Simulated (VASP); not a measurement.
Here is a VASP 6.6.1 calculation.

POSCAR

```
Lu
1.0
    3.0876957475      0.0000000000      0.0000000000
    0.0000000000      3.0876957475      0.0000000000
    0.0000000000      0.0000000000      3.0876957475
Lu
1
Direct
    0.0000000000      0.0000000000      0.0000000000
```

INCAR.step1

```
SYSTEM = Lu
  PREC = Accurate
  ENCUT = 520
  ISMEAR = -1
  SIGMA = 0.1
  LREAL = .False.
  LASPH = .True.
  NELM = 80
  NBANDS = 18
  GGA = PE
  ALGO = Normal
  EDIFF = 1E-4
  LWAVE = .True.
  LCHARG = .False.
```

File INCAR.step2:

```
SYSTEM = Lu
  PREC = Accurate
  ENCUT = 520
  EDIFF = 1E-7
  ISMEAR = -1
  SIGMA = 0.1
  LREAL = .False.
  LASPH = .True.
  NELM = 80
  ALGO = Normal
  ISIF = 2
  LWAVE = .False.
  LCHARG = .False.
  METAGGA = R2SCAN
  LMIXTAU = .True.
  NBANDS = 18
  ISTART = 1
```

The input KPOINTS:

```
Automatic mesh
0
Gamma
  11 11 11
  0 0 0
```

Potentials or basis: VASP PAW PBE potentials, release 64 (Lu).

The run is started by

```bash
$ cat potpaw_PBE.64/Lu/POTCAR > POTCAR
$ cp INCAR.step1 INCAR
$ mpirun -np 1 vasp_std > vasp.out
$ cp INCAR.step2 INCAR
$ mpirun -np 1 vasp_std > vasp.out
```

(1) Predict the pressure.

(2) Predict the band gap on the k mesh.

## Answers

(1) 3.2 GPa.

(2) zero (an odd number of electrons rules out a gap without spin polarisation).

Caveat: the cell stands under pressure; the PAW data sets were made with another functional, which shifts forces and pressure a little; spin-orbit coupling is left out, which moves the levels of the heavy elements.

Cost: the r2SCAN single point behind this took 2.7 min of wall time on one MPI rank of Intel Xeon 8259CL. The host was shared, so the time is rough.
